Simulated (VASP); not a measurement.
Wanted: the native input for a VASP 6.6.1 run.

- Task: single point
- Functional: PBEsol
- Potentials or basis: VASP PAW PBE potentials, release 64 (Zn, C, Sb)
- Cutoff: 600 eV
- k mesh: 6 × 6 × 4
- Occupations: fermi-dirac, width 0.02 eV
- Spin: no spin polarisation
- Dipole correction: no
- Further INCAR settings: ALGO = Normal; EDIFF = 1e-06; NBANDS = 21

The structure of ZnSb2C lies in POSCAR:

```
ZnSb2C
1.0
    3.8930571189      0.0000000000      0.0000000000
   -1.9465285594      3.3714863633      0.0000000000
    0.0000000000      0.0000000000      6.6959902964
Zn C Sb
1 1 2
Direct
    0.3333333333      0.6666666667      0.0095565450
    0.6666666667      0.3333333333      0.5078208581
    0.3333333333      0.6666666667      0.3981606298
    0.6666666667      0.3333333333      0.8344619671
```

These files were run (other wordings do the same):

INCAR

```
ALGO = Normal
EDIFF = 1E-6
ENCUT = 600
GGA = PS
GGA_COMPAT = F
ISIF = 2
ISMEAR = -1
LASPH = T
LCHARG = F
LREAL = F
LWAVE = F
NBANDS = 21
NELM = 120
PREC = Accurate
SIGMA = 0.02
```

KPOINTS

```
k-points
0
Gamma
  6 6 4
```

Potentials or basis: VASP PAW PBE potentials, release 64 (Zn, C, Sb).

The run is started by

```sh
$ cat potpaw_PBE.64/Zn/POTCAR potpaw_PBE.64/C/POTCAR potpaw_PBE.64/Sb/POTCAR > POTCAR
$ mpirun -np 1 vasp_std > vasp.out
```

It gave:

```yaml
Pressure: -1.4 GPa
Largest_force: 0.119 eV/Å
Band_gap_on_the_k_mesh: zero (bands 13 and 14 overlap by 2.01 eV)
```

Caveat: the PAW data sets were made with another functional, which shifts forces and pressure a little; spin-orbit coupling is left out, which moves the levels of the heavy elements.

Run time: 46 s on 1 thread of Intel Xeon 8481C (shared host), peak memory 0.26 GiB.
